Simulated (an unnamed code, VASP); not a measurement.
# Two plane-wave programs on GaAs

```
Ga As
1.0
     0.00000    2.79926    2.79926
     2.79926    0.00000    2.79926
     2.79926    2.79926    0.00000
Ga As
1 1
Cartesian
  0.0000 0.0000 0.0000
  1.3996 1.3996 1.3996
```

Alike in both runs: task single point; functional PBE; k mesh 6 × 6 × 6; no spin polarisation.

|  | VASP | unnamed code |
| --- | --- | --- |
| version | VASP 6.6.1 | unnamed code |
| potentials or method | VASP PAW PBE potentials, release 64 (Ga_d, As) | PAW plane waves |
| plane-wave cutoff (eV) | 500 | 420 |
| occupations | tetrahedron | tetrahedron-uncorrected |
| valence electrons in the cell | 18 | 28 |

```tsv
	VASP	unnamed code	unnamed code less VASP
gap on the k mesh at the Fermi level (eV)	0.74	0.74	-0.006
pressure (GPa)	5.8	5.7	-0.19
```

VASP's potentials hold 18 valence electrons a cell and the unnamed code's 28, so a difference there can come from the potentials and not from the codes. The unnamed code's warnings: band table not solved further.

How long it took:

|  | VASP | unnamed code |
| --- | --- | --- |
| wall time | not given | 1.8 s |
| run on | 1 core | 1 thread |
| processor | Intel Xeon 8481C | Arm Neoverse V1 |
| launch command | `mpirun -np 1 vasp_std > vasp.out` | `dft run input.yaml --threads 1 --pin off --max-ram 2560MiB --backend cpu --events-out ev --progress --plain --runs-dir out` |

Each time is that of a single run on a host shared with other jobs, which can slow it. A run may also have computed things that aren't shown. The unnamed code was a development build.
